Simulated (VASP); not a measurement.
Runs of VASP 6.6.1 on Os. The structure is that of space group Fm-3m (No. 225), or close to it. The cells are those of the table. 

| cell | gap on the mesh (eV) | pressure (GPa) |
| --- | --- | --- |
| a = 2.771, b = 2.771, c = 2.792 Å, angles 59.8, 59.8, 60.5°, 1 atom | none | -29.2 |
| a = 2.751, b = 2.751, c = 2.792 Å, angles 59.5, 59.5, 61.0°, 1 atom | none | -24.6 |
| a = 2.751, b = 2.751, c = 2.709 Å, angles 60.5, 60.5, 59.0°, 1 atom | none | -14.6 |
| a = 2.792, b = 2.792, c = 2.751 Å, angles 60.5, 60.5, 59.0°, 1 atom | none | (b) |
| a = 2.833 Å, angles 60.0°, 1 atom | none | (a) |

Alike in all rows: task single point; level PBEsol; potentials or basis VASP PAW PBE potentials, release 64 (Os); no spin polarisation; k mesh 20 × 20 × 20; cutoff (eV) 520; smearing gaussian 0.15 eV.

Task: Estimate the missing entries.

Result: (a) -43.2; (b) -29.0.

Caveats: the PAW data sets were made with another functional, which shifts forces and pressure a little; spin-orbit coupling is left out, which moves the levels of the heavy elements; the cell stands under tension (at least some runs); the stress differs along the axes, from -28 to -19 GPa (at least some runs); the stress differs along the axes, from -21 to -11 GPa (at least some runs); the stress differs along the axes, from -34 to -26 GPa (at least some runs).

A k mesh can miss the band edges, and the runs leave out spin-orbit coupling on Os.

A gap of «none» marks levels without a gap at the run's occupations.

Time and hardware: 5 timed runs behind this (PBEsol single point) needed 27 to 66 s of wall time each (median 53 s), on one MPI rank of Intel Xeon 8481C. Launch command: `mpirun -np 1 vasp_std > vasp.out`. The hosts were shared with other jobs.
